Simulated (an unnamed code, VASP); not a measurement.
# Two plane-wave programs on LuGaAs2

```
Ga Lu As
1.0
     1.95026    1.12598    6.42274
    -1.95026    1.12598    6.42274
     0.00000   -2.25196    6.42274
Ga Lu As
1 1 2
Cartesian
  1.9503 1.1260 6.4227
  0.0000 0.0000 9.6341
  0.0000 0.0000 4.9436
  0.0000 0.0000 14.3246
```

Alike in both runs: task single point; functional PBE; k mesh 8 × 8 × 8; occupations fermi-dirac, width 0.02 eV; non-collinear spin, spin-orbit coupling.

```csv
,VASP,unnamed code
version,VASP 6.6.1,unnamed code
potentials or method,"VASP PAW PBE potentials, release 64 (Ga_d, Lu, As)","plane waves, PAW"
plane-wave cutoff (eV),520,420
valence electrons in the cell,48,68
```

The unnamed code gave:

```
pressure (GPa)                                                : 1.8
traceless stress, the component that is largest in VASP (GPa) : 0.53
rms of the force components (eV/Å)                            : 0.028
```

**Question.** What did VASP give for the same quantities?

**Answer.** Pressure (GPa): 2.1; traceless stress, the component that is largest in VASP (GPa): 0.54; rms of the force components (eV/Å): 0.018.

Atom by atom the forces differ by 0.009 eV/Å (rms over components). With one functional, cell and mesh, what is left measures potentials, basis and numerics. VASP's potentials hold 48 valence electrons a cell and the unnamed code's 68, so a difference there can come from the potentials and not from the codes.

Time and hardware:

|  | VASP | unnamed code |
| --- | --- | --- |
| wall time | not given | 147 s |
| run on | 4 cores (one MPI rank each) | 2 threads |
| processor | AMD EPYC 7R13 (Zen 3) | Arm Neoverse N1 |
| launch command | `mpirun -np 4 vasp_ncl > vasp.out` | `dft run input.yaml --threads 2 --pin off --max-ram 2211MiB --backend cpu --events-out ev --progress --plain --runs-dir out` |

Each time is that of a single run on a shared host, so it is rough. A run may also have computed things that aren't shown. The unnamed code was a development build. These times show the scale of the cost.
